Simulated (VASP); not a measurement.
A run of VASP 6.6.1 is set up as follows.

File INCAR:

```
  PREC = Accurate
  ENCUT = 520
  EDIFF = 1E-7
  ISMEAR = 0
  SIGMA = 0.1
  LREAL = F
  LASPH = T
  NELM = 120
  ALGO = Normal
  ISIF = 2
  LWAVE = F
  LCHARG = F
  LDIPOL = T
  IDIPOL = 3
  DIPOL = 0.5 0.5 0.382
  GGA = PE
  IVDW = 12
  IBRION = 2
  NSW = 36
  EDIFFG = -0.025
  GGA_COMPAT = F
  NELMIN = 4
  NELMDL = -8
```

The input KPOINTS:

```
regular mesh
0
Gamma
  9 9 1
```

POSCAR

```
Te2WN2
1.0
    3.4540061199      0.0000000000      0.0000000000
   -1.7270030600      2.9912570447      0.0000000000
    0.0000000000      0.0000000000     20.3588721533
W Te N
1 2 2
Selective dynamics
Direct
    0.0000000000      0.0000000000      0.2887898717  F F F
    0.3333333333      0.6666666667      0.3811052054  F F F
    0.6666666667      0.3333333333      0.1964745380  F F F
    0.3333333333      0.6666666667      0.4940780647  F F T
    0.3333333333      0.6666666667      0.5481085627  F F T
```

Potentials or basis: VASP PAW PBE potentials, release 64 (W_sv, Te, N).

The run is started by

```console
$ cat potpaw_PBE.64/W_sv/POTCAR potpaw_PBE.64/Te/POTCAR potpaw_PBE.64/N/POTCAR > POTCAR
$ mpirun -np 1 vasp_std > vasp.out
```

(1) Predict the band gap on the k mesh.

(2) What does it give for the dispersion energy per atom?

Results:

(1) zero (bands 18 and 19 overlap by 0.25 eV).

(2) -0.271 eV.

Caveat: the standard files for N, O and F lose accuracy on very short bonds; spin-orbit coupling is left out, which moves the levels of the heavy elements.

Time and hardware: the PBE+D3(BJ) relaxation behind this (5 atoms in its input) took 19 min of wall time on one MPI rank of Intel Xeon Platinum 8375C (Ice Lake). The host was shared with other jobs.
